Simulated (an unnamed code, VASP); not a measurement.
## MgGeSb2: VASP beside the unnamed code

```
CELL_PARAMETERS angstrom
2.21423 1.27839 7.29684
-2.21423 1.27839 7.29684
0.00000 -2.55677 7.29684
ATOMIC_POSITIONS crystal
Mg 0.00585 0.00585 0.00585
Ge 0.49325 0.49325 0.49325
Sb 0.37635 0.37635 0.37635
Sb 0.87455 0.87455 0.87455
```

Alike in both runs: task single point; functional r2SCAN; k mesh 6 × 6 × 6; occupations fermi-dirac, width 0.02 eV; no spin polarisation.

|  | VASP | unnamed code |
| --- | --- | --- |
| version | VASP 6.6.1 | unnamed code |
| potentials or method | VASP PAW PBE potentials, release 64 (Mg, Ge_d, Sb) | plane waves, PAW |
| plane-wave cutoff (eV) | 660 | 500 |
| valence electrons in the cell | 26 | 54 |

The unnamed code gave:

```
pressure (GPa)                                                : 1.4
traceless stress, the component that is largest in VASP (GPa) : 0.07
rms of the force components (eV/Å)                            : 0.035
```

Problem. Which values does VASP return?

Solution. Pressure (GPa): 1.5; traceless stress, the component that is largest in VASP (GPa): 0.11; rms of the force components (eV/Å): 0.051.

VASP's potentials were made for PBE, not for r2SCAN. Atom by atom the forces differ by 0.016 eV/Å (rms over components). VASP's potentials hold 26 valence electrons a cell and the unnamed code's 54, so a difference there can come from the potentials and not from the codes.

Neither program's run includes spin-orbit coupling.

How long it took:

- unnamed code: 15 s of wall time on 2 threads of an Arm Neoverse V1, started by `dft run input.yaml --threads 2 --pin off --max-ram 2764MiB --backend cpu --events-out ev --progress --plain --runs-dir out`.

Each time is that of a single run on a host shared with other jobs, which can slow it. A time includes anything else that the run computed. The unnamed code was a development build.
